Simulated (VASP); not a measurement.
# Lu2Tl (P1) in VASP: single point with PBE

Aim: the single point of Lu2Tl with PBE.

Everything below comes from runs of VASP 6.6.1. Logs are shortened: lines on timing, memory, paths and dates and some standing lists are left out, and cuts for length are marked.

## Step 1: The cell of the first run

The typed cell holds 6 atoms: a = 5.323 Å, b = 5.323 Å, c = 6.632 Å, α = 90.00°, β = 90.00°, γ = 120.00°.

## Step 2: Single point, PBE

INCAR

```
PREC = Accurate ; ENCUT = 520
EDIFF = 1E-6 ; ISMEAR = 0
SIGMA = 0.1 ; LREAL = F
LASPH = T ; NELM = 100
ALGO = Normal ; ISIF = 2
LWAVE = F ; LCHARG = F
GGA = PE ; NBANDS = 72
```

KPOINTS

```
regular mesh
0
Gamma
  3 3 2
```

POSCAR

```
Lu2Tl
1.0
    5.3233450000      0.0000000000      0.0000000000
   -2.6616720000      4.6101540000      0.0000000000
    0.0000000000      0.0000000000      6.6322050000
Lu Tl
4 2
Direct
    0.3325381936      0.6445758645      0.7574126554
    0.6387681679      0.3256841312      0.2520873525
    0.0053424765     -0.0019157711      0.0033117191
    0.0086299832      0.0054301874      0.5089848700
    0.3346484565      0.6783330882      0.2390091983
    0.6742394226      0.3429017773      0.7543785212
```

Potentials or basis: VASP PAW PBE potentials, release 64 (Lu, Tl_d).

Launch:

```bash
$ cat potpaw_PBE.64/Lu/POTCAR potpaw_PBE.64/Tl_d/POTCAR > POTCAR
$ mpirun -np 1 vasp_std > vasp.out
```

OUTCAR:

```text
PREC = Accurate
   ENCUT = 520
   EDIFF = 1E-6
   ISMEAR = 0
   LREAL = F
   LASPH = T
   NELM = 100
   ISIF = 2
   GGA = PE

 ion  position               nearest neighbor table
   1  0.333  0.645  0.757-   6 2.97   6 3.04   5 3.20   6 3.22   4 3.38   3 3.40   5 3.44   3 3.51
                             4 3.53   3 3.54   4 3.56
   2  0.639  0.326  0.252-   5 2.99   5 3.03   5 3.21   6 3.30   6 3.34   3 3.35   4 3.37   3 3.52
                             4 3.57   3 3.60   4 3.61
   3  0.005  0.998  0.003-   4 3.28   4 3.35   2 3.35   5 3.38   1 3.40   6 3.44   5 3.47   6 3.50
                             5 3.50   1 3.51   2 3.52   6 3.53   1 3.54   2 3.60
   4  0.009  0.005  0.509-   3 3.28   3 3.35   2 3.37   1 3.38   6 3.46   6 3.47   6 3.50   5 3.50
                             1 3.53   1 3.56   2 3.57   5 3.58   5 3.59   2 3.61
   5  0.335  0.678  0.239-   2 2.99   2 3.03   1 3.20   2 3.21   3 3.38   1 3.44   3 3.47   4 3.50
                             3 3.50   4 3.58   4 3.59
   6  0.674  0.343  0.754-   1 2.97   1 3.04   1 3.22   2 3.30   2 3.34   3 3.44   4 3.46   4 3.47
                             3 3.50   4 3.50   3 3.53

  LATTYP: Found a hexagonal cell.
 ALAT       =     5.3233450000
 C/A-ratio  =     1.2458717216

  Lattice vectors:

 A1 = (   5.3233450000,   0.0000000000,   0.0000000000)
 A2 = (  -2.6616720000,   4.6101540000,   0.0000000000)
 A3 = (   0.0000000000,   0.0000000000,   6.6322050000)

Analysis of symmetry for initial positions (statically):
=====================================================================
 Subroutine PRICEL returns:
 Original cell was already a primitive cell.

 Routine SETGRP: Setting up the symmetry group for a
 hexagonal supercell.

 Subroutine GETGRP returns: Found  1 space group operations
 (whereof  1 operations were pure point group operations)
 out of a pool of 24 trial point group operations.

The static configuration has the point symmetry C_1 .

Analysis of symmetry for dynamics (positions and initial velocities):
=====================================================================
 Subroutine PRICEL returns:
 Original cell was already a primitive cell.

 Routine SETGRP: Setting up the symmetry group for a
 hexagonal supercell.

 Subroutine GETGRP returns: Found  1 space group operations
 (whereof  1 operations were pure point group operations)
 out of a pool of 24 trial point group operations.

The dynamic configuration has the point symmetry C_1 .

 Subroutine INISYM returns: Found  1 space group operations
 (whereof  1 operations are pure point group operations),
 and found     1 'primitive' translations

----------------------------------------------------------------------------------------

                                     Primitive cell

  volume of cell :     162.7639

  direct lattice vectors                    reciprocal lattice vectors
     5.323345000  0.000000000  0.000000000     0.187851811  0.108456226  0.000000000
    -2.661672000  4.610154000  0.000000000     0.000000000  0.216912494  0.000000000
     0.000000000  0.000000000  6.632205000     0.000000000  0.000000000  0.150779416

  length of vectors
     5.323345000  5.323346479  6.632205000     0.216912554  0.216912494  0.150779416

  position of ions in fractional coordinates (direct lattice)
     0.332538194  0.644575864  0.757412655
     0.638768168  0.325684131  0.252087352
     0.005342476  0.998084229  0.003311719
     0.008629983  0.005430187  0.508984870
     0.334648456  0.678333088  0.239009198
     0.674239423  0.342901777  0.754378521

  ion indices of the primitive-cell ions
   primitive index   ion index
                 1           1
                 2           2
                 3           3
                 4           4
                 5           5
                 6           6

----------------------------------------------------------------------------------------

 KPOINTS: regular mesh

Automatic generation of k-mesh.
 Grid dimensions read from file:
 generate k-points for:    3    3    2

 Generating k-lattice:

  Cartesian coordinates                     Fractional coordinates (reciprocal lattice)
     0.062617270  0.036152075  0.000000000     0.333333333  0.000000000  0.000000000
     0.000000000  0.072304165  0.000000000     0.000000000  0.333333333  0.000000000
     0.000000000  0.000000000  0.075389708     0.000000000  0.000000000  0.500000000

  Length of vectors
     0.072304185  0.072304165  0.075389708

  Shift w.r.t. Gamma in fractional coordinates (k-lattice)
     0.000000000  0.000000000  0.000000000

 Subroutine IBZKPT returns following result:
 ===========================================

 Found     10 irreducible k-points:

 Following reciprocal coordinates:
            Coordinates               Weight
  0.000000  0.000000  0.000000      1.000000
  0.333333  0.000000  0.000000      2.000000
  0.000000  0.333333  0.000000      2.000000
 -0.333333  0.333333  0.000000      2.000000
  0.333333  0.333333  0.000000      2.000000
  0.000000  0.000000  0.500000      1.000000
  0.333333  0.000000  0.500000      2.000000
  0.000000  0.333333  0.500000      2.000000
 -0.333333  0.333333  0.500000      2.000000
  0.333333  0.333333  0.500000      2.000000
   k-points           NKPTS =     10   k-points in BZ     NKDIM =     10   number of bands    NBANDS=     72
   number of dos      NEDOS =    301   number of ions     NIONS =      6
   total plane-waves  NPLWV =  80000
   dimension x,y,z NGX =    40 NGY =   40 NGZ =   50
   dimension x,y,z NGXF=    80 NGYF=   80 NGZF=  100
   ions per type =               4   2
   NGX,Y,Z   is equivalent  to a cutoff of  12.49, 12.49, 12.53 a.u.
   NGXF,Y,Z  is equivalent  to a cutoff of  24.98, 24.98, 25.07 a.u.
 SYSTEM =  unknown system
   PREC   = accura    normal or accurate (medium, high low for compatibility)
   ISTART =      0    job   : 0-new  1-cont  2-samecut
   ICHARG =      2    charge: 1-file 2-atom 10-const
   ISPIN  =      1    spin polarized calculation?
   LNONCOLLINEAR =      F non collinear calculations
   LSORBIT =      F    spin-orbit coupling
   LASPH  =      T    aspherical Exc in radial PAW
   ENCUT  =  520.0 eV  38.22 Ry    6.18 a.u.   9.90  9.90 12.33*2*pi/ulx,y,z
   NELM   =    100;   NELMIN=  2; NELMDL= -5     # of ELM steps
   EDIFF  = 0.1E-05   stopping-criterion for ELM
   LREAL  =      F    real-space projection
   EDIFFG = 0.1E-04   stopping-criterion for IOM
   NSW    =      0    number of steps for IOM
   IBRION =     -1    ionic relax: 0-MD 1-quasi-New 2-CG
   NFREE  =      0    steps in history (QN), initial steepest desc. (CG)
   ISIF   =      2    stress and relaxation
   ISYM   =      2    0-nonsym 1-usesym 2-fastsym
   POTIM  = 0.5000    time-step for ionic-motion
   TEBEG  =    0.0;   TEEND  =   0.0 temperature during run
   PSTRESS=    0.0 pullay stress
   NELECT =     126.0000    total number of electrons
   NUPDOWN=      -1.0000    fix difference up-down
   EMIN   =  10.00;   EMAX   =-10.00  energy-range for DOS
   EFERMI =   0.00;   METHOD = LEGACY
   ISMEAR =     0;   SIGMA  =   0.10  broadening in eV -4-tet -1-fermi 0-gaus
   EFERMI_NEDOS =   21; number of points for ismear=-14 and -15
   IALGO  =     38    algorithm
   IMIX   =      4    mixing-type and parameters
     AMIX     =   0.40;   BMIX     =  1.00
     AMIX_MAG =   1.60;   BMIX_MAG =  1.00
  volume/ion in A,a.u.               =      27.13       183.06
  Fermi-wavevector in a.u.,A,eV,Ry     =   1.503185  2.840607 30.743238  2.259564
  Thomas-Fermi vector in A             =   2.614328
   LORBIT       =      0    0 simple, 1 ext, 2 COOP (PROOUT), +10 PAW based schemes
   GGA     = PE    functional components
   LHFCALC =     F    Hartree Fock is set to
   AEXX    =    0.0000 exact exchange contribution
   IVDW    =     0    specifies the selected vdW correction
   LEPSILON=     F    determine dielectric tensor
   LRPA    =     F    only Hartree local field effects (RPA)
 non-spin polarized calculation
 Gauss-broadening in eV      SIGMA  =   0.10
  energy-cutoff  :      520.00
  volume of cell :      162.76
 maximum number of plane-waves:      4395
   NGX = 19   NGY = 19   NGZ = 25

 number of electron     126.0000001 magnetization

 Free energy of the ion-electron system (eV)
  ---------------------------------------------------
  ext. energy  EPLUGINS =         0.00000000
  ---------------------------------------------------
  free energy    TOTEN  =       -23.59752125 eV

  energy without entropy =      -23.54491622  energy(sigma->0) =      -23.57121873

 E-fermi :   4.3842     XC(G=0): -10.8444

 val. band max:        4.3824327555   @ k =   0.3333   0.0000   0.5000
 cond. band min:       4.3935014387   @ k =   0.0000   0.3333   0.5000
 fundamental gap:      0.0110686832
 Fermi energy:         4.3842357940

 k-point     1 :       0.0000    0.0000    0.0000
  band No.  band energies     occupation
      1     -52.4731      2.00000
      2     -52.4191      2.00000
      3     -52.4031      2.00000
      4     -52.3646      2.00000
      5     -23.2423      2.00000
      6     -23.2195      2.00000
[... 64 lines left out ...]
     71       7.2462      0.00000
     72       7.8265      0.00000

 k-point     2 :       0.3333    0.0000    0.0000
  band No.  band energies     occupation
      1     -52.4721      2.00000
      2     -52.4171      2.00000
      3     -52.4053      2.00000
      4     -52.3653      2.00000
      5     -23.2895      2.00000
      6     -23.2243      2.00000
[... 64 lines left out ...]
     71       7.0940      0.00000
     72       7.2122      0.00000

 k-point     3 :       0.0000    0.3333    0.0000
  band No.  band energies     occupation
      1     -52.4723      2.00000
      2     -52.4161      2.00000
      3     -52.4061      2.00000
      4     -52.3653      2.00000
      5     -23.2849      2.00000
      6     -23.2319      2.00000
[... 514 lines left out ...]
     71       6.6645      0.00000
     72       6.7483      0.00000

 k-point    10 :       0.3333    0.3333    0.5000
  band No.  band energies     occupation
      1     -52.4719      2.00000
      2     -52.4136      2.00000
      3     -52.4072      2.00000
      4     -52.3670      2.00000
      5     -23.2402      2.00000
      6     -23.2309      2.00000
[... 64 lines left out ...]
     71       7.3183      0.00000
     72       7.4246      0.00000

------------------------ aborting loop because EDIFF is reached ----------------------------------------

  FORCE on cell =-STRESS in cart. coord.  units (eV):
  Direction    XX          YY          ZZ          XY          YZ          ZX
  --------------------------------------------------------------------------------------
  -------------------------------------------------------------------------------------
  Total       -0.0356520     -0.0048690     -0.0086073      0.0172735      0.0784335      0.0230834
  in kB       -0.3509430     -0.0479285     -0.0847263      0.1700326      0.7720657      0.2272226
  external PRESSURE =      -0.1611993 kB  Pullay stress =       0.0000000 kB

 VOLUME and BASIS-vectors are now :
 -----------------------------------------------------------------------------
  energy-cutoff  :      520.00
  volume of cell :      162.76
      direct lattice vectors                 reciprocal lattice vectors
     5.323345000  0.000000000  0.000000000     0.187851811  0.108456226  0.000000000
    -2.661672000  4.610154000  0.000000000     0.000000000  0.216912494  0.000000000
     0.000000000  0.000000000  6.632205000     0.000000000  0.000000000  0.150779416

 POSITION                                       TOTAL-FORCE (eV/Angst)
 -----------------------------------------------------------------------------------
      0.05457      2.97159      5.02332        -0.099645      0.661223     -0.231710
      2.53352      1.50145      1.67189         0.552921      0.484878      0.109161
     -2.62813      4.60132      0.02196        -0.227500     -0.098158     -0.019694
      0.03149      0.02503      3.37569        -0.218270     -0.216393     -0.152580
     -0.02405      3.12722      1.58516        -0.208268     -0.347262      0.357220
      2.67652      1.58083      5.00319         0.200763     -0.484288     -0.062396
 -----------------------------------------------------------------------------------
    total drift:                               -0.000286      0.000492      0.000532

  FREE ENERGIE OF THE ION-ELECTRON SYSTEM (eV)
  ---------------------------------------------------
  free  energy   TOTEN  =       -23.5975212474 eV

  energy  without entropy=      -23.5449162182  energy(sigma->0) =      -23.57121873
```

Run time: 4 min. Hardware: 1 thread of AMD EPYC 7R43 (Zen 3), shared host; peak memory 0.28 GiB.

What came out:

```
Free energy            : -23.5975 eV
Pressure               : 0.0 GPa
Largest force          : 0.743 eV/Å
Band gap on the k mesh : zero (band 63 reaches 4.81 eV, above the bottom of band 64 at 4.26 eV)
```

Forces in eV/Å, atoms in the order of the input:
```
Lu  -0.100  0.661 -0.232
Lu   0.553  0.485  0.109
Lu  -0.228 -0.098 -0.020
Lu  -0.218 -0.216 -0.153
Tl  -0.208 -0.347  0.357
Tl   0.201 -0.484 -0.062
```

Stress tensor (GPa, compression positive):
```
-0.04  0.02  0.02
 0.02  0.00  0.08
 0.02  0.08 -0.01
```

Levels at points of the mesh, in eV from the Fermi level:
```csv
k point,band 61,band 62,band 63,band 64,band 65,band 66
"(0.00, 0.00, 0.00)",-0.91,-0.80,-0.20,-0.13,-0.11,-0.08
"(0.00, 0.00, 0.50)",-1.66,-1.60,0.05,0.09,0.12,0.16
```

Caveat: the k points lie up to 0.47 Å⁻¹ apart; spin-orbit coupling is left out, which moves the levels of the heavy elements.
